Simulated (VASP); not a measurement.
Here is a VASP 6.6.1 calculation.

POSCAR

```
BN
1.0
    3.6260020000      0.0000000000      0.0000000000
    0.0000000000     -3.6260020000      0.0000000000
    0.0000000000      0.0000000000     -3.6260020000
B N
4 4
Direct
    0.0000000000      0.5000000000      0.5000000000
    0.5000000000      0.0000000000      0.5000000000
    0.5000000000      0.5000000000      0.0000000000
    0.0000000000      0.0000000000      0.0000000000
    0.7500000000      0.7500000000      0.7017374784
    0.2500000000      0.2500000000      0.7500000000
    0.2500000000      0.7500000000      0.2500000000
    0.7500000000      0.2500000000      0.2500000000
```

The input INCAR.step1:

```
SYSTEM = BN
  ALGO = Normal
  EDIFF = 1E-5
  ENCUT = 1460
  GGA = PE
  GGA_COMPAT = .False.
  ISMEAR = 0
  LASPH = .True.
  LCHARG = .False.
  LREAL = .False.
  LWAVE = .True.
  NBANDS = 26
  NELM = 120
  PREC = Accurate
  SIGMA = 0.05
```

File INCAR.step2:

```
SYSTEM = BN
  ALGO = Normal
  EDIFF = 1E-6
  ENCUT = 1460
  GGA_COMPAT = .False.
  ISIF = 2
  ISMEAR = 0
  ISTART = 1
  LASPH = .True.
  LCHARG = .True.
  LELF = .True.
  LMIXTAU = .True.
  LREAL = .False.
  LVHAR = .True.
  LWAVE = .False.
  METAGGA = R2SCAN
  NBANDS = 26
  NELM = 120
  PREC = Accurate
  SIGMA = 0.05
```

KPOINTS

```
k-points
0
Gamma
  6 6 6
  0 0 0
```

Potentials or basis: VASP PAW PBE potentials, release 64 (B_h, N_h).

Command:

```console
$ cat potpaw_PBE.64/B_h/POTCAR potpaw_PBE.64/N_h/POTCAR > POTCAR
$ cp INCAR.step1 INCAR
$ mpirun -np 1 vasp_std > vasp.out
$ cp INCAR.step2 INCAR
$ mpirun -np 1 vasp_std > vasp.out
```

Q: Estimate the largest force.

A: 6.108 eV/Å.

Q: Predict the pressure.

A: -2.9 GPa.

Forces in eV/Å, atoms in the order of the input:
```
B    0.484  0.484  1.230
B   -0.484 -0.484  1.230
B    0.055 -0.055  0.760
B   -0.055  0.055  0.760
N    0.000  0.000 -6.108
N    0.000  0.000 -0.420
N    0.000  0.000  1.274
N    0.000  0.000  1.274
```

Caveat: the cell differs from its parent crystal (atom 5 (N) moved +0.175 Å along Cartesian [0 0 1]); the PAW data sets were made with another functional, which shifts forces and pressure a little.

Timing: the r2SCAN single point behind this (8 atoms in its input) took 10 min of wall time on one MPI rank of Intel Xeon Platinum 8488C (Sapphire Rapids). The host was shared, so the time is rough.
